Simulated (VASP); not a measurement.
# Ge (P6_3/mmc) in VASP: further runs

Ge is run at these levels: r2SCAN; tasks: single point, relaxation of cell and atoms.

Everything below comes from runs of VASP 6.6.1. Logs are shortened: lines on timing, memory, paths and dates and some standing lists are left out, and cuts for length are marked.

### Step 1. The cell of the first run

It takes space group P6_3/mmc (No. 194, hexagonal). The conventional cell has a = 2.416 Å, b = 2.416 Å, c = 3.815 Å, α = 90.00°, β = 90.00°, γ = 120.00°. Within 3.1 Å of Ge (site symmetry -6m2) lie 12 Ge at 2.36 to 2.42 Å.

This isn't the form of Ge at room conditions, which is diamond.

### Step 2. Single point, r2SCAN

POSCAR reads:

```
Ge
1.0
    2.4159226910      0.0000000000      0.0000000000
   -1.2079613455      2.0922504240      0.0000000000
    0.0000000000      0.0000000000      3.8152106115
Ge
2
Direct
    0.3333333333      0.6666666667      0.2500000000
    0.6666666667      0.3333333333      0.7500000000
```

INCAR.step1 reads:

```
SYSTEM = Ge
  PREC = Accurate
  ENCUT = 520
  ISMEAR = 0
  SIGMA = 0.1
  LREAL = .False.
  LASPH = .True.
  NELM = 80
  NBANDS = 21
  GGA = PE
  ALGO = Normal
  EDIFF = 1E-4
  LWAVE = .True.
  LCHARG = .False.
```

INCAR.step2 reads:

```
SYSTEM = Ge
  PREC = Accurate
  ENCUT = 520
  EDIFF = 1E-6
  ISMEAR = 0
  SIGMA = 0.1
  LREAL = .False.
  LASPH = .True.
  NELM = 80
  ALGO = Normal
  ISIF = 2
  LWAVE = .False.
  LCHARG = .False.
  METAGGA = R2SCAN
  LMIXTAU = .True.
  NBANDS = 21
  ISTART = 1
```

KPOINTS reads:

```
Automatic mesh
0
Gamma
  12 12 6
  0 0 0
```

Potentials or basis: VASP PAW PBE potentials, release 64 (Ge_d).

Launch:

```sh
$ cat potpaw_PBE.64/Ge_d/POTCAR > POTCAR
$ cp INCAR.step1 INCAR
$ mpirun -np 1 vasp_std > vasp.out
$ cp INCAR.step2 INCAR
$ mpirun -np 1 vasp_std > vasp.out
```

OUTCAR:

```text
SYSTEM = Ge
   PREC = Accurate
   ENCUT = 520
   EDIFF = 1E-6
   ISMEAR = 0
   LREAL = .False.
   LASPH = .True.
   NELM = 80
   ISIF = 2
   METAGGA = R2SCAN
   ISTART = 1

 ion  position               nearest neighbor table
   1  0.333  0.667  0.250-   2 2.36   2 2.36   2 2.36   2 2.36   2 2.36   2 2.36
   2  0.667  0.333  0.750-   1 2.36   1 2.36   1 2.36   1 2.36   1 2.36   1 2.36

  LATTYP: Found a hexagonal cell.
 ALAT       =     2.4159226910
 C/A-ratio  =     1.5791939973

  Lattice vectors:

 A1 = (   2.4159226910,   0.0000000000,   0.0000000000)
 A2 = (  -1.2079613455,   2.0922504240,   0.0000000000)
 A3 = (   0.0000000000,   0.0000000000,   3.8152106115)

Analysis of symmetry for initial positions (statically):
=====================================================================
 Subroutine PRICEL returns:
 Original cell was already a primitive cell.

 Routine SETGRP: Setting up the symmetry group for a
 hexagonal supercell.

 Subroutine GETGRP returns: Found 24 space group operations
 (whereof 12 operations were pure point group operations)
 out of a pool of 24 trial point group operations.

The static configuration has the point symmetry D_3d.
 The point group associated with its full space group is D_6h.

Analysis of symmetry for dynamics (positions and initial velocities):
=====================================================================
 Subroutine PRICEL returns:
 Original cell was already a primitive cell.

 Routine SETGRP: Setting up the symmetry group for a
 hexagonal supercell.

 Subroutine GETGRP returns: Found 24 space group operations
 (whereof 12 operations were pure point group operations)
 out of a pool of 24 trial point group operations.

The dynamic configuration has the point symmetry D_3d.
 The point group associated with its full space group is D_6h.

 Subroutine INISYM returns: Found 24 space group operations
 (whereof 12 operations are pure point group operations),
 and found     1 'primitive' translations

----------------------------------------------------------------------------------------

                                     Primitive cell

  volume of cell :      19.2848

  direct lattice vectors                    reciprocal lattice vectors
     2.415922691  0.000000000  0.000000000     0.413920530  0.238977129  0.000000000
    -1.207961346  2.092250424  0.000000000     0.000000000  0.477954259  0.000000000
     0.000000000  0.000000000  3.815210611     0.000000000  0.000000000  0.262108728

  length of vectors
     2.415922691  2.415922691  3.815210611     0.477954259  0.477954259  0.262108728

  position of ions in fractional coordinates (direct lattice)
     0.333333333  0.666666667  0.250000000
     0.666666667  0.333333333  0.750000000

  ion indices of the primitive-cell ions
   primitive index   ion index
                 1           1
                 2           2

----------------------------------------------------------------------------------------

 KPOINTS: Automatic mesh

Automatic generation of k-mesh.
 Grid dimensions read from file:
 generate k-points for:   12   12    6

 Generating k-lattice:

  Cartesian coordinates                     Fractional coordinates (reciprocal lattice)
     0.034493377  0.019914761  0.000000000     0.083333333  0.000000000  0.000000000
     0.000000000  0.039829522  0.000000000     0.000000000  0.083333333  0.000000000
     0.000000000  0.000000000  0.043684788     0.000000000  0.000000000  0.166666667

  Length of vectors
     0.039829522  0.039829522  0.043684788

  Shift w.r.t. Gamma in fractional coordinates (k-lattice)
     0.000000000  0.000000000  0.000000000

 Subroutine IBZKPT returns following result:
 ===========================================

 Found     76 irreducible k-points:

 Following reciprocal coordinates:
            Coordinates               Weight
  0.000000  0.000000  0.000000      1.000000
  0.083333 -0.000000  0.000000      6.000000
  0.166667 -0.000000  0.000000      6.000000
  0.250000 -0.000000  0.000000      6.000000
  0.333333 -0.000000  0.000000      6.000000
  0.416667 -0.000000  0.000000      6.000000
[... 16 lines left out ...]
  0.250000 -0.000000  0.166667     12.000000
  0.333333 -0.000000  0.166667     12.000000
 [... further k-points ...]
   k-points           NKPTS =     76   k-points in BZ     NKDIM =     76   number of bands    NBANDS=     21
   number of dos      NEDOS =    301   number of ions     NIONS =      2
   total plane-waves  NPLWV =   9072
   dimension x,y,z NGX =    18 NGY =   18 NGZ =   28
   dimension x,y,z NGXF=    36 NGYF=   36 NGZF=   56
   ions per type =               2
   NGX,Y,Z   is equivalent  to a cutoff of  12.39, 12.39, 12.20 a.u.
   NGXF,Y,Z  is equivalent  to a cutoff of  24.77, 24.77, 24.40 a.u.
 SYSTEM =  Ge
   PREC   = accura    normal or accurate (medium, high low for compatibility)
   ISTART =      1    job   : 0-new  1-cont  2-samecut
   ICHARG =      0    charge: 1-file 2-atom 10-const
   ISPIN  =      1    spin polarized calculation?
   LNONCOLLINEAR =      F non collinear calculations
   LSORBIT =      F    spin-orbit coupling
   LASPH  =      T    aspherical Exc in radial PAW
   ENCUT  =  520.0 eV  38.22 Ry    6.18 a.u.   4.49  4.49  7.09*2*pi/ulx,y,z
   NELM   =     80;   NELMIN=  2; NELMDL=  0     # of ELM steps
   EDIFF  = 0.1E-05   stopping-criterion for ELM
   LREAL  =      F    real-space projection
   EDIFFG = 0.1E-04   stopping-criterion for IOM
   NSW    =      0    number of steps for IOM
   IBRION =     -1    ionic relax: 0-MD 1-quasi-New 2-CG
   NFREE  =      0    steps in history (QN), initial steepest desc. (CG)
   ISIF   =      2    stress and relaxation
   ISYM   =      2    0-nonsym 1-usesym 2-fastsym
   POTIM  = 0.5000    time-step for ionic-motion
   TEBEG  =    0.0;   TEEND  =   0.0 temperature during run
   PSTRESS=    0.0 pullay stress
   NELECT =      28.0000    total number of electrons
   NUPDOWN=      -1.0000    fix difference up-down
   EMIN   =  10.00;   EMAX   =-10.00  energy-range for DOS
   EFERMI =   0.00;   METHOD = LEGACY
   ISMEAR =     0;   SIGMA  =   0.10  broadening in eV -4-tet -1-fermi 0-gaus
   EFERMI_NEDOS =   21; number of points for ismear=-14 and -15
   IALGO  =     38    algorithm
   IMIX   =      4    mixing-type and parameters
     AMIX     =   0.40;   BMIX     =  1.00
     AMIX_MAG =   1.60;   BMIX_MAG =  1.00
  volume/ion in A,a.u.               =       9.64        65.07
  Fermi-wavevector in a.u.,A,eV,Ry     =   1.853770  3.503117 46.755903  3.436462
  Thomas-Fermi vector in A             =   2.903232
   LORBIT       =      0    0 simple, 1 ext, 2 COOP (PROOUT), +10 PAW based schemes
   METAGGA = R2SCAN    functional components
   LHFCALC =     F    Hartree Fock is set to
   AEXX    =    0.0000 exact exchange contribution
   IVDW    =     0    specifies the selected vdW correction
   LEPSILON=     F    determine dielectric tensor
   LRPA    =     F    only Hartree local field effects (RPA)
 non-spin polarized calculation
 Gauss-broadening in eV      SIGMA  =   0.10
  energy-cutoff  :      520.00
  volume of cell :       19.28
 maximum number of plane-waves:       537
 NGX is ok and might be reduce to    18
   NGX =  9   NGY =  9   NGZ = 15

 number of electron      28.0000009 magnetization

 Free energy of the ion-electron system (eV)
  ---------------------------------------------------
  ext. energy  EPLUGINS =         0.00000000
  ---------------------------------------------------
  free energy    TOTEN  =       -20.30049716 eV

  energy without entropy =      -20.29876757  energy(sigma->0) =      -20.29963237

 E-fermi :  16.8634     XC(G=0): -16.9365

 val. band max:       16.8483283118   @ k =   0.2500  -0.0000   0.3333
 cond. band min:      16.9643867054   @ k =   0.1667   0.1667   0.0000
 fundamental gap:      0.1160583936
 Fermi energy:        16.8634448667

 k-point     1 :       0.0000    0.0000    0.0000
  band No.  band energies     occupation
      1     -10.2939      2.00000
      2      -9.9604      2.00000
      3      -9.9519      2.00000
      4      -9.9519      2.00000
      5      -9.8756      2.00000
      6      -9.8755      2.00000
[... 13 lines left out ...]
     20      36.7764      0.00000
     21      39.7760      0.00000

 k-point     2 :       0.0833   -0.0000    0.0000
  band No.  band energies     occupation
      1     -10.2696      2.00000
      2     -10.0124      2.00000
      3      -9.9158      2.00000
      4      -9.8965      2.00000
      5      -9.8762      2.00000
      6      -9.8429      2.00000
[... 13 lines left out ...]
     20      35.8957      0.00000
     21      37.1137      0.00000

 k-point     3 :       0.1667   -0.0000    0.0000
  band No.  band energies     occupation
      1     -10.2432      2.00000
      2     -10.0443      2.00000
      3      -9.9125      2.00000
      4      -9.8948      2.00000
      5      -9.8833      2.00000
      6      -9.8165      2.00000
[... 13 lines left out ...]
     20      36.7190      0.00000
     21      37.2550      0.00000

 k-point     4 :       0.2500   -0.0000    0.0000
  band No.  band energies     occupation
      1     -10.2958      2.00000
      2     -10.0373      2.00000
      3     -10.0275      2.00000
      4      -9.9402      2.00000
      5      -9.8796      2.00000
      6      -9.6997      2.00000
[... 13 lines left out ...]
     20      34.8340      0.00000
     21      36.2021      0.00000

 k-point     5 :       0.3333   -0.0000    0.0000
  band No.  band energies     occupation
      1     -10.3790      2.00000
      2     -10.1567      2.00000
      3     -10.0715      2.00000
      4      -9.9930      2.00000
      5      -9.8117      2.00000
      6      -9.7039      2.00000
[... 13 lines left out ...]
     20      33.4739      0.00000
     21      35.2338      0.00000
[... 382 lines left out ...]
     20      34.7706      0.00000
     21      36.2198      0.00000

 k-point    22 :       0.1667   -0.0000    0.1667
  band No.  band energies     occupation
      1     -10.2249      2.00000
      2     -10.0331      2.00000
      3      -9.9743      2.00000
      4      -9.9156      2.00000
      5      -9.9139      2.00000
      6      -9.7766      2.00000
[... 13 lines left out ...]
     20      34.0661      0.00000
     21      36.1133      0.00000

 k-point    23 :       0.2500   -0.0000    0.1667
  band No.  band energies     occupation
      1     -10.2796      2.00000
      2     -10.0903      2.00000
      3     -10.0103      2.00000
      4      -9.9223      2.00000
      5      -9.8825      2.00000
      6      -9.7248      2.00000
[... 13 lines left out ...]
     20      33.1813      0.00000
     21      34.9324      0.00000

 k-point    24 :       0.3333   -0.0000    0.1667
  band No.  band energies     occupation
      1     -10.3571      2.00000
      2     -10.2102      2.00000
      3     -10.0455      2.00000
      4      -9.9586      2.00000
      5      -9.8425      2.00000
      6      -9.7486      2.00000
[... 13 lines left out ...]
     20      32.2001      0.00000
     21      36.0879      0.00000

 [... further k-points ...]

------------------------ aborting loop because EDIFF is reached ----------------------------------------

  FORCE on cell =-STRESS in cart. coord.  units (eV):
  Direction    XX          YY          ZZ          XY          YZ          ZX
  --------------------------------------------------------------------------------------
  -------------------------------------------------------------------------------------
  Total       23.8634051     23.8634051     26.5936033      0.0000000     -0.0000000      0.0000000
  in kB     1982.5665833   1982.5665834   2209.3908648      0.0000000     -0.0000000      0.0000000
  external PRESSURE =    2058.1746772 kB  Pullay stress =       0.0000000 kB

 VOLUME and BASIS-vectors are now :
 -----------------------------------------------------------------------------
  energy-cutoff  :      520.00
  volume of cell :       19.28
      direct lattice vectors                 reciprocal lattice vectors
     2.415922691  0.000000000  0.000000000     0.413920530  0.238977129  0.000000000
    -1.207961346  2.092250424  0.000000000     0.000000000  0.477954259  0.000000000
     0.000000000  0.000000000  3.815210611     0.000000000  0.000000000  0.262108728

 POSITION                                       TOTAL-FORCE (eV/Angst)
 -----------------------------------------------------------------------------------
     -0.00000      1.39483      0.95380         0.000000     -0.000000      0.000000
      1.20796      0.69742      2.86141        -0.000000      0.000000      0.000000
 -----------------------------------------------------------------------------------
    total drift:                               -0.000000      0.000000     -0.000000

  FREE ENERGIE OF THE ION-ELECTRON SYSTEM (eV)
  ---------------------------------------------------
  free  energy   TOTEN  =       -20.3004971641 eV

  energy  without entropy=      -20.2987675736  energy(sigma->0) =      -20.29963237
```

It took 44 s on 1 thread of Intel Xeon 6975P-C (Granite Rapids), shared host; peak memory 0.14 GiB.

What came out:

- Free energy: -20.3005 eV
- Pressure: 205.8 GPa
- Band gap on the k mesh: zero (bands 14 and 15 overlap by 18.28 eV)

Levels at points of the mesh, in eV from the Fermi level:
| k point | band 12 | band 13 | band 14 | band 15 | band 16 | band 17 |
| --- | --- | --- | --- | --- | --- | --- |
| (0.00, 0.00, 0.00) | -11.49 | -9.62 | 12.25 | 12.25 | 14.90 | 14.90 |
| (0.50, 0.00, 0.00) | -12.55 | -2.93 | -2.04 | -0.09 | 0.21 | 3.46 |
| (0.00, 0.00, 0.50) | -19.28 | 3.30 | 3.30 | 14.78 | 14.78 | 14.78 |
| (0.50, 0.00, 0.50) | -10.74 | -8.56 | -8.56 | 6.65 | 6.65 | 9.90 |

Caveat: the stress differs along the axes, from 198 to 221 GPa; the PAW data sets were made with another functional, which shifts forces and pressure a little.

[end of part 1 of 2]

The gap in the log of VASP goes by the Fermi energy; the results here count the filled bands.